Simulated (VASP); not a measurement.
# Al in VASP: a series of runs

The runs below take Al through single point, with PBE.

Program: VASP 6.6.1. These are calculated values, not measurements. Logs are shortened: lines on timing, memory, paths and dates and some standing lists are left out, and cuts for length are marked.

## Step 1: The cell of the first run

The cell holds a slab with vacuum, 28 atoms: a = 8.591 Å, b = 8.591 Å, c = 17.050 Å, α = 90.00°, β = 90.00°, γ = 90.00°.

## Step 2: Single point, PBE

INCAR reads:

```
  ALGO = Normal
  EDIFF = 1E-6
  ENCUT = 520
  GGA = PE
  ISIF = 2
  ISMEAR = 0
  LASPH = True
  LCHARG = True
  LELF = True
  LREAL = Auto
  LVHAR = True
  LWAVE = False
  NBANDS = 62
  NELM = 60
  PREC = Accurate
  SIGMA = 0.1
```

KPOINTS reads:

```
k-points
0
Gamma
  2 2 1
```

POSCAR reads:

```
Al
1.0
    8.5913470000      0.0000000000      0.0000000000
    0.0000000000      8.5913470000      0.0000000000
    0.0000000000      0.0000000000     17.0500000000
Al
28
Direct
    0.0000000000      0.0000000000      0.0586510264
    0.3333332945      0.0000000000      0.0586510264
    0.6666667055      0.0000000000      0.0586510264
    0.0000000000      0.3333332945      0.0586510264
    0.3333332945      0.3333332945      0.0586510264
    0.6666667055      0.3333332945      0.0586510264
    0.0000000000      0.6666667055      0.0586510264
    0.3333332945      0.6666667055      0.0586510264
    0.6666667055      0.6666667055      0.0586510264
    0.1731461900      0.1666591979      0.1804571848
    0.5053221573      0.1667512673      0.1820748974
    0.8383837831      0.1667439343      0.1880898534
    0.1703467454      0.5014966803      0.1774425220
    0.5028695733      0.4991211506      0.1799837537
    0.8334661608      0.5014723535      0.1801275660
    0.1702255770      0.8320091134      0.1775033431
    0.5028451301      0.8341913090      0.1799689150
    0.8335158619      0.8320662639      0.1801634604
    0.0216565575     -0.0197904939      0.3008360117
    0.3423541151     -0.0003977258      0.3025696188
    0.6680350590     -0.0079204111      0.3088947801
    0.0216487589      0.3533145617      0.3006092669
    0.3423513216      0.3338293751      0.3025901466
    0.6681149068      0.3413430979      0.3089537243
   -0.0006654370      0.6667801917      0.3005153079
    0.3330150674      0.6666174699      0.2986021114
    0.6655382445      0.6666973177      0.3026743109
    0.8791284999      0.1670254967      0.4017879179
```

Potentials or basis: VASP PAW PBE potentials, release 64 (Al).

On the command line:

```bash
$ cat potpaw_PBE.64/Al/POTCAR > POTCAR
$ mpirun -np 1 vasp_std > vasp.out
```

OUTCAR:

```text
EDIFF = 1E-6
   ENCUT = 520
   GGA = PE
   ISIF = 2
   ISMEAR = 0
   LASPH = True
   LREAL = Auto
   NELM = 60
   PREC = Accurate

 ion  position               nearest neighbor table
   1  0.000  0.000  0.059-   2 2.86   3 2.86   4 2.86   7 2.86  16 2.89  18 2.90  10 2.93  12 2.98

   2  0.333  0.000  0.059-  16 2.86   5 2.86   8 2.86   1 2.86   3 2.86  10 2.87  17 2.90  11 2.94

   3  0.667  0.000  0.059-   1 2.86   6 2.86   9 2.86   2 2.86  17 2.88  11 2.90  18 2.90  12 3.02

   4  0.000  0.333  0.059-   1 2.86   5 2.86   6 2.86   7 2.86  13 2.89  15 2.90  10 2.93  12 2.97

   5  0.333  0.333  0.059-  13 2.85   4 2.86   2 2.86   8 2.86   6 2.86  10 2.87  14 2.90  11 2.94

   6  0.667  0.333  0.059-   3 2.86   4 2.86   5 2.86   9 2.86  14 2.88  11 2.90  15 2.90  12 3.02
[... 35 lines left out ...]
  24  0.668  0.341  0.309-  27 2.80  23 2.80  28 2.83  12 2.94  14 2.95  15 2.96  11 2.98  21 3.00
                            22 3.04
  25  0.999  0.667  0.301-  19 2.70  22 2.70  26 2.87  27 2.87  18 2.87  15 2.87  16 2.93  13 2.93

  26  0.333  0.667  0.299-  27 2.86  23 2.86  20 2.86  25 2.87  13 2.87  16 2.87  14 2.88  17 2.88

  27  0.666  0.667  0.303-  24 2.80  21 2.80  26 2.86  25 2.87  17 2.90  14 2.90  15 2.91  18 2.91

  28  0.879  0.167  0.402-  22 2.65  19 2.65  24 2.83  21 2.84

  LATTYP: Found a simple tetragonal cell.
 ALAT       =     8.5913470000
 C/A-ratio  =     1.9845549249

  Lattice vectors:

 A1 = (   8.5913470000,   0.0000000000,   0.0000000000)
 A2 = (   0.0000000000,   8.5913470000,   0.0000000000)
 A3 = (   0.0000000000,   0.0000000000,  17.0500000000)

Analysis of symmetry for initial positions (statically):
=====================================================================
 Subroutine PRICEL returns:
 Original cell was already a primitive cell.

 Routine SETGRP: Setting up the symmetry group for a
 simple tetragonal supercell.

 Subroutine GETGRP returns: Found  1 space group operations
 (whereof  1 operations were pure point group operations)
 out of a pool of 16 trial point group operations.

The static configuration has the point symmetry C_1 .

Analysis of symmetry for dynamics (positions and initial velocities):
=====================================================================
 Subroutine PRICEL returns:
 Original cell was already a primitive cell.

 Routine SETGRP: Setting up the symmetry group for a
 simple tetragonal supercell.

 Subroutine GETGRP returns: Found  1 space group operations
 (whereof  1 operations were pure point group operations)
 out of a pool of 16 trial point group operations.

The dynamic configuration has the point symmetry C_1 .

 Subroutine INISYM returns: Found  1 space group operations
 (whereof  1 operations are pure point group operations),
 and found     1 'primitive' translations

----------------------------------------------------------------------------------------

                                     Primitive cell

  volume of cell :    1258.4817

  direct lattice vectors                    reciprocal lattice vectors
     8.591347000  0.000000000  0.000000000     0.116396183  0.000000000  0.000000000
     0.000000000  8.591347000  0.000000000     0.000000000  0.116396183  0.000000000
     0.000000000  0.000000000 17.050000000     0.000000000  0.000000000  0.058651026

  length of vectors
     8.591347000  8.591347000 17.050000000     0.116396183  0.116396183  0.058651026

  position of ions in fractional coordinates (direct lattice)
     0.000000000  0.000000000  0.058651026
     0.333333295  0.000000000  0.058651026
     0.666666705  0.000000000  0.058651026
     0.000000000  0.333333295  0.058651026
     0.333333295  0.333333295  0.058651026
     0.666666705  0.333333295  0.058651026
[... 20 lines left out ...]
     0.665538244  0.666697318  0.302674311
     0.879128500  0.167025497  0.401787918

  ion indices of the primitive-cell ions
   primitive index   ion index
                 1           1
                 2           2
                 3           3
                 4           4
                 5           5
                 6           6
[... 20 lines left out ...]
                27          27
                28          28

----------------------------------------------------------------------------------------

 KPOINTS: k-points

Automatic generation of k-mesh.
 Grid dimensions read from file:
 generate k-points for:    2    2    1

 Generating k-lattice:

  Cartesian coordinates                     Fractional coordinates (reciprocal lattice)
     0.058198092  0.000000000  0.000000000     0.500000000  0.000000000  0.000000000
     0.000000000  0.058198092  0.000000000     0.000000000  0.500000000  0.000000000
     0.000000000  0.000000000  0.058651026     0.000000000  0.000000000  1.000000000

  Length of vectors
     0.058198092  0.058198092  0.058651026

  Shift w.r.t. Gamma in fractional coordinates (k-lattice)
     0.000000000  0.000000000  0.000000000

 Subroutine IBZKPT returns following result:
 ===========================================

 Found      4 irreducible k-points:

 Following reciprocal coordinates:
            Coordinates               Weight
  0.000000  0.000000  0.000000      1.000000
  0.500000  0.000000  0.000000      1.000000
  0.000000  0.500000  0.000000      1.000000
  0.500000  0.500000  0.000000      1.000000
   k-points           NKPTS =      4   k-points in BZ     NKDIM =      4   number of bands    NBANDS=     62
   number of dos      NEDOS =    301   number of ions     NIONS =     28
   total plane-waves  NPLWV = 524288
   dimension x,y,z NGX =    64 NGY =   64 NGZ =  128
   dimension x,y,z NGXF=   128 NGYF=  128 NGZF=  256
   ions per type =              28
   NGX,Y,Z   is equivalent  to a cutoff of  12.38, 12.38, 12.48 a.u.
   NGXF,Y,Z  is equivalent  to a cutoff of  24.77, 24.77, 24.96 a.u.
 SYSTEM =  unknown system
   PREC   = accura    normal or accurate (medium, high low for compatibility)
   ISTART =      0    job   : 0-new  1-cont  2-samecut
   ICHARG =      2    charge: 1-file 2-atom 10-const
   ISPIN  =      1    spin polarized calculation?
   LNONCOLLINEAR =      F non collinear calculations
   LSORBIT =      F    spin-orbit coupling
   LASPH  =      T    aspherical Exc in radial PAW
   ENCUT  =  520.0 eV  38.22 Ry    6.18 a.u.  15.97 15.97 31.70*2*pi/ulx,y,z
   NELM   =     60;   NELMIN=  2; NELMDL= -5     # of ELM steps
   EDIFF  = 0.1E-05   stopping-criterion for ELM
   LREAL  =      T    real-space projection
   EDIFFG = 0.1E-04   stopping-criterion for IOM
   NSW    =      0    number of steps for IOM
   IBRION =     -1    ionic relax: 0-MD 1-quasi-New 2-CG
   NFREE  =      0    steps in history (QN), initial steepest desc. (CG)
   ISIF   =      2    stress and relaxation
   ISYM   =      2    0-nonsym 1-usesym 2-fastsym
   POTIM  = 0.5000    time-step for ionic-motion
   TEBEG  =    0.0;   TEEND  =   0.0 temperature during run
   PSTRESS=    0.0 pullay stress
   NELECT =      84.0000    total number of electrons
   NUPDOWN=      -1.0000    fix difference up-down
   EMIN   =  10.00;   EMAX   =-10.00  energy-range for DOS
   EFERMI =   0.00;   METHOD = LEGACY
   ISMEAR =     0;   SIGMA  =   0.10  broadening in eV -4-tet -1-fermi 0-gaus
   EFERMI_NEDOS =   21; number of points for ismear=-14 and -15
   IALGO  =     38    algorithm
   IMIX   =      4    mixing-type and parameters
     AMIX     =   0.40;   BMIX     =  1.00
     AMIX_MAG =   1.60;   BMIX_MAG =  1.00
  volume/ion in A,a.u.               =      44.95       303.31
  Fermi-wavevector in a.u.,A,eV,Ry     =   0.664078  1.254925  6.000160  0.440999
  Thomas-Fermi vector in A             =   1.737654
   LORBIT       =      0    0 simple, 1 ext, 2 COOP (PROOUT), +10 PAW based schemes
   GGA     = PE    functional components
   LHFCALC =     F    Hartree Fock is set to
   AEXX    =    0.0000 exact exchange contribution
   IVDW    =     0    specifies the selected vdW correction
   LEPSILON=     F    determine dielectric tensor
   LRPA    =     F    only Hartree local field effects (RPA)
 non-spin polarized calculation
 Gauss-broadening in eV      SIGMA  =   0.10
  energy-cutoff  :      520.00
  volume of cell :     1258.48
 maximum number of plane-waves:     33871
 NGX is ok and might be reduce to    64

 number of electron      84.0000000 magnetization

 Free energy of the ion-electron system (eV)
  ---------------------------------------------------
  ext. energy  EPLUGINS =         0.00000000
  ---------------------------------------------------
  free energy    TOTEN  =       -95.26598597 eV

  energy without entropy =      -95.19001757  energy(sigma->0) =      -95.22800177

 E-fermi :   0.3265     XC(G=0):  -4.9666

 val. band max:        0.3202894627   @ k =   0.5000   0.0000   0.0000
 cond. band min:       0.3410939254   @ k =   0.0000   0.0000   0.0000
 fundamental gap:      0.0208044627
 Fermi energy:         0.3265430048

 k-point     1 :       0.0000    0.0000    0.0000
  band No.  band energies     occupation
      1      -9.8614      2.00000
      2      -7.9360      2.00000
      3      -7.8912      2.00000
      4      -7.8870      2.00000
      5      -7.8724      2.00000
      6      -7.7594      2.00000
[... 46 lines left out ...]
     53       1.2121      0.00000
     54       1.6454      0.00000

 k-point     2 :       0.5000    0.0000    0.0000
  band No.  band energies     occupation
      1      -9.3965      2.00000
      2      -9.3291      2.00000
      3      -7.4949      2.00000
      4      -7.4470      2.00000
      5      -7.3844      2.00000
      6      -7.3490      2.00000
[... 46 lines left out ...]
     53       2.0582      0.00000
     54       2.0986      0.00000

 k-point     3 :       0.0000    0.5000    0.0000
  band No.  band energies     occupation
      1      -9.3999      2.00000
      2      -9.3252      2.00000
      3      -7.4882      2.00000
      4      -7.4420      2.00000
      5      -7.4086      2.00000
      6      -7.3421      2.00000
[... 46 lines left out ...]
     53       2.0526      0.00000
     54       2.1044      0.00000

 k-point     4 :       0.5000    0.5000    0.0000
  band No.  band energies     occupation
      1      -8.9374      2.00000
      2      -8.8673      2.00000
      3      -8.8616      2.00000
      4      -8.7974      2.00000
      5      -7.0246      2.00000
      6      -6.8403      2.00000
[... 46 lines left out ...]
     53       2.0142      0.00000
     54       2.0167      0.00000
 [bands above 54 left out]

------------------------ aborting loop because EDIFF is reached ----------------------------------------

  FORCE on cell =-STRESS in cart. coord.  units (eV):
  Direction    XX          YY          ZZ          XY          YZ          ZX
  --------------------------------------------------------------------------------------
  -------------------------------------------------------------------------------------
  Total      -13.4699943    -14.3185790     -1.3626546     -0.0107699     -0.0150429     -1.9341625
  in kB      -17.1486956    -18.2290317     -1.7348002     -0.0137112     -0.0191512     -2.4623889
  external PRESSURE =     -12.3708425 kB  Pullay stress =       0.0000000 kB

 VOLUME and BASIS-vectors are now :
 -----------------------------------------------------------------------------
  energy-cutoff  :      520.00
  volume of cell :     1258.48
      direct lattice vectors                 reciprocal lattice vectors
     8.591347000  0.000000000  0.000000000     0.116396183  0.000000000  0.000000000
     0.000000000  8.591347000  0.000000000     0.000000000  0.116396183  0.000000000
     0.000000000  0.000000000 17.050000000     0.000000000  0.000000000  0.058651026

 POSITION                                       TOTAL-FORCE (eV/Angst)
 -----------------------------------------------------------------------------------
      0.00000      0.00000      1.00000        -0.060095      0.079143     -0.025653
      2.86378      0.00000      1.00000         0.055165      0.002088      0.053240
      5.72757      0.00000      1.00000         0.052387      0.055328     -0.046466
      0.00000      2.86378      1.00000        -0.060790     -0.079933     -0.024211
      2.86378      2.86378      1.00000         0.050812     -0.006770      0.051421
      5.72757      2.86378      1.00000         0.057846     -0.060232     -0.048940
[... 20 lines left out ...]
      5.71787      5.72783      5.16060         0.006346      0.003951      0.008150
      7.55290      1.43497      6.85048        -0.524988     -0.001105     -0.288290
 -----------------------------------------------------------------------------------
    total drift:                                0.003596      0.020223     -0.002938

  FREE ENERGIE OF THE ION-ELECTRON SYSTEM (eV)
  ---------------------------------------------------
  free  energy   TOTEN  =       -95.2659859711 eV

  energy  without entropy=      -95.1900175664  energy(sigma->0) =      -95.22800177
```

Run time: 21 min. Hardware: 1 thread of Intel Xeon 8259CL, shared host; peak memory 1 GiB.

What came out:

```yaml
Free_energy: -95.2660 eV
Largest_force: 0.599 eV/Å
Band_gap_on_the_k_mesh: zero (bands 42 and 43 overlap by 0.15 eV)
```

Forces in eV/Å, atoms in the order of the input:
```
Al  -0.060  0.079 -0.026
Al   0.055  0.002  0.053
Al   0.052  0.055 -0.046
Al  -0.061 -0.080 -0.024
Al   0.051 -0.007  0.051
Al   0.058 -0.060 -0.049
Al   0.010  0.000  0.078
Al   0.034  0.004  0.101
Al   0.047  0.004  0.057
Al   0.014  0.003  0.000
Al   0.012  0.001 -0.019
Al   0.032  0.001  0.091
Al   0.005  0.000 -0.017
Al   0.018  0.002 -0.014
Al   0.013 -0.005  0.006
Al   0.008 -0.004 -0.013
Al   0.010 -0.004 -0.015
Al   0.012  0.000  0.007
Al   0.097 -0.009  0.037
Al   0.053 -0.002 -0.005
Al  -0.039 -0.061  0.013
Al   0.096  0.016  0.041
Al   0.056 -0.003 -0.001
Al  -0.045  0.065  0.007
Al  -0.002 -0.002  0.007
Al  -0.009  0.004 -0.041
Al   0.006  0.004  0.008
Al  -0.525 -0.001 -0.288
```

Caveat: the k points lie up to 0.37 Å⁻¹ apart; there is no dipole correction, which matters where the two faces differ.

## Step 3: Single point, PBE

INCAR reads:

```
PREC     = Accurate       # precision mode
ENCUT    = 520            # plane-wave cutoff, eV
EDIFF    = 1E-7           # SCF threshold, eV
ISMEAR   = 0              # smearing method
SIGMA    = 0.1            # smearing width, eV
LREAL    = Auto         
LASPH    = T              # aspherical terms in the spheres
NELM     = 60             # most SCF steps
ALGO     = Normal         # electronic algorithm
ISIF     = 2              # what is computed and relaxed
LWAVE    = F              # write WAVECAR
LCHARG   = F              # write CHGCAR
GGA      = PE             # functional
NBANDS   = 62             # bands
```

KPOINTS reads:

```
regular mesh
0
Gamma
  2 2 1
```

POSCAR reads:

```
Al
1.0
    8.5913470000      0.0000000000      0.0000000000
    0.0000000000      8.5913470000      0.0000000000
    0.0000000000      0.0000000000     17.0500000000
Al
28
Direct
    0.0000000000      0.0000000000      0.0586510264
    0.3333332945      0.0000000000      0.0586510264
    0.6666667055      0.0000000000      0.0586510264
    0.0000000000      0.3333332945      0.0586510264
    0.3333332945      0.3333332945      0.0586510264
    0.6666667055      0.3333332945      0.0586510264
    0.0000000000      0.6666667055      0.0586510264
    0.3333332945      0.6666667055      0.0586510264
    0.6666667055      0.6666667055      0.0586510264
    0.1615038946      0.1667290356      0.1883114956
    0.4946692294      0.1667317127      0.1820067449
    0.8268191239      0.1666600127      0.1804780645
    0.1664388599      0.5014418577      0.1801210557
    0.4971143640      0.4991680583      0.1799282111
    0.8296465036      0.5014775913      0.1774155425
    0.1664007984      0.8320606769      0.1801551320
    0.4971304267      0.8341511523      0.1799207038
    0.8297385730      0.8319923523      0.1774663343
   -0.0219906145     -0.0198964144      0.3009278006
    0.3323037703     -0.0082122163      0.3087929032
    0.6575071406     -0.0004041275      0.3025770674
   -0.0219870062      0.3533975522      0.3007385337
    0.3322283456      0.3416302473      0.3088244575
    0.6575095849      0.3338354277      0.3025907918
    0.0007882350      0.6667641291      0.3005448094
    0.3344473224      0.6666930110      0.3026592375
    0.6670695527      0.6666252684      0.2985329032
    1.1222569639      0.1669696265      0.4012031085
```

Potentials or basis: VASP PAW PBE potentials, release 64 (Al).

On the command line:

```bash
$ cat potpaw_PBE.64/Al/POTCAR > POTCAR
$ mpirun -np 1 vasp_std > vasp.out
```

Wall time 10 min (1 thread of Intel Xeon Platinum 8488C (Sapphire Rapids), shared host); peak memory 1 GiB.

It converged, with:

```
Free energy            : -95.2769 eV
Largest force          : 0.581 eV/Å
Band gap on the k mesh : zero (bands 42 and 43 overlap by 0.15 eV)
```

Forces on the atoms (eV/Å):
```
Al   0.062  0.082 -0.023
Al  -0.056  0.057 -0.044
Al  -0.055  0.003  0.052
Al   0.063 -0.083 -0.022
Al  -0.061 -0.062 -0.047
Al  -0.051 -0.008  0.050
Al  -0.008  0.000  0.076
Al  -0.047  0.004  0.056
Al  -0.036  0.004  0.100
Al  -0.033  0.001  0.089
Al  -0.010  0.001 -0.019
Al  -0.013  0.003 -0.001
Al  -0.012 -0.005  0.006
Al  -0.017  0.001 -0.014
Al  -0.006  0.000 -0.016
Al  -0.011 -0.001  0.006
Al  -0.009 -0.004 -0.015
Al  -0.007 -0.003 -0.013
Al  -0.095 -0.008  0.037
Al   0.041 -0.061  0.009
Al  -0.049 -0.001 -0.005
Al  -0.093  0.016  0.040
Al   0.044  0.063  0.007
Al  -0.052 -0.003 -0.001
Al   0.002 -0.001  0.006
Al  -0.006  0.004  0.008
Al   0.007  0.004 -0.039
Al   0.508 -0.001 -0.283
```

Levels at points of the mesh, in eV from the Fermi level:
```
           k point  band 40  band 41  band 42  band 43  band 44  band 45
(0.00, 0.00, 0.00)    -0.43    -0.38     0.02     0.02     0.11     0.23
(0.50, 0.00, 0.00)    -0.17    -0.13    -0.01     0.13     0.29     0.41
(0.00, 0.50, 0.00)    -0.15    -0.15    -0.04     0.13     0.26     0.43
(0.50, 0.50, 0.00)    -0.44    -0.18    -0.14    -0.13     0.28     0.31
```

Caveat: the k points lie up to 0.37 Å⁻¹ apart; there is no dipole correction, which matters where the two faces differ.

The gap in the log of VASP goes by the Fermi energy; the results here count the filled bands.